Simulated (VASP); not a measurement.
# TePb: single point with PBE

Crystal: TePb.

```
Pb Te
1.0
     5.41714    0.00000    0.00000
    -2.70857    4.69138    0.00000
     0.00000    0.00000    6.48537
Pb Te
2 2
Direct
  0.33333 0.66667 0.93795
  0.66667 0.33333 0.43795
  0.33333 0.66667 0.43705
  0.66667 0.33333 0.93705
```

| Property | Result |
| --- | --- |
| Program | VASP 6.6.1 |
| Task | single point |
| Functional | PBE |
| Potentials or basis | VASP PAW PBE potentials, release 64 (Pb_d, Te) |
| Cutoff | 520 eV |
| k mesh | 6 × 6 × 4 |
| Occupations | gaussian, width 0.01 eV |
| Spin | no spin polarisation |
| Dipole correction | no |
| Further INCAR settings | ALGO = Normal; EDIFF = 1e-06; NBANDS = 28 |

- Pressure: 2.0 GPa
- Largest force: 0.004 eV/Å
- Band gap on the k mesh: 1.06 eV

Forces on the atoms (eV/Å):
```
Pb   0.000  0.000 -0.004
Pb   0.000  0.000 -0.004
Te   0.000  0.000  0.004
Te   0.000  0.000  0.004
```

Stress tensor (GPa, compression positive):
```
2.00 0.00 0.00
0.00 2.00 0.00
0.00 0.00 2.11
```

Levels at points of the mesh, in eV from the valence-band top:
```tsv
k point	band 16	band 17	band 18	band 19	band 20	band 21	band 22	band 23	band 24	band 25
(0.00, 0.00, 0.00)	-2.87	-2.87	-1.52	-1.50	-1.50	1.21	1.21	2.87	2.87	4.11
(0.50, 0.00, 0.00)	-3.50	-2.67	-2.10	-1.95	-0.46	2.37	3.47	3.57	4.01	4.64
(0.00, 0.00, 0.50)	-2.24	-2.24	-2.24	-1.30	-1.30	1.72	1.72	1.72	1.72	2.38
(0.50, 0.00, 0.50)	-2.83	-1.53	-1.53	-0.66	-0.66	1.21	1.21	2.78	2.78	3.95
```

Wall time 49 s on 1 thread of Intel(R) Xeon(R) Platinum 8488C (Sapphire Rapids), on a shared host, peak memory 0.3 GiB.

Caveat: the structure was generated, so it needn't be the stable form of TePb; spin-orbit coupling is left out, which moves the levels of the heavy elements. A k mesh can miss the band edges.
